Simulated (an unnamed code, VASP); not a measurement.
Two plane-wave programs on Mg3Cd2Te3

```
CELL_PARAMETERS angstrom
4.65139 0.00000 0.00000
0.00000 4.67379 0.00000
0.00000 0.00000 9.14875
ATOMIC_POSITIONS crystal
Mg 0.50000 0.50000 0.74855
Mg 0.50000 0.50000 0.25145
Mg 0.50000 0.00000 0.00000
Cd 0.00000 0.00000 0.75061
Cd 0.00000 0.00000 0.24939
Te 0.50000 0.00000 0.50000
Te 0.00000 0.50000 0.00000
Te 0.00000 0.50000 0.50000
```

Change from the starting cell: species swapped into the Li3Ag3Ge2 type (Pmmm, No. 47).

Alike in both runs: task relaxation of cell and atoms; functional PBE; k mesh 4 × 4 × 2; occupations gaussian, width 0.2 eV; no spin polarisation.

|  | VASP | unnamed code |
| --- | --- | --- |
| version | VASP 6.6.1 | unnamed code |
| potentials or method | VASP PAW PBE potentials, release 64 (Mg, Cd, Te) | scalar-relativistic, plane waves, PAW |
| plane-wave cutoff (eV) | 600 | 420 |
| valence electrons in the cell | 48 | 118 |

The unnamed code gave:

```
gap on the k mesh at the Fermi level, each at its own relaxed structure (eV)  : none
relaxed volume (Å³/atom)                                                      : 27.92
relaxed length of the cell vector where the two differ most in proportion (Å) : 6.449
```

Task: Estimate VASP's values.

Result: gap on the k mesh at the Fermi level, each at its own relaxed structure (eV): none; relaxed volume (Å³/atom): 27.71; relaxed length of the cell vector where the two differ most in proportion (Å): 6.300.

A gap of «none» marks a metal or a gap that the smearing closes. VASP's potentials hold 48 valence electrons a cell and the unnamed code's 118, so a difference there can come from the potentials and not from the codes.

Neither program's run includes spin-orbit coupling.

Run times:

|  | VASP | unnamed code |
| --- | --- | --- |
| wall time | not given | 170 s |
| run on | 1 core | 1 thread |
| processor | AMD EPYC 9R45 (Zen 5) | Intel Xeon Platinum 8375C (Ice Lake) |
| launch command | `mpirun -np 1 vasp_std > vasp.out` | `dft run input.yaml --threads 1 --pin off --max-ram 2560MiB --backend cpu --events-out ev --progress --plain --runs-dir out` |

Each run was timed once on a host shared with other jobs, which can slow it. The unnamed code's time covers its whole relaxation, of 13 steps. The unnamed code was a development build. These times show the scale of the cost.
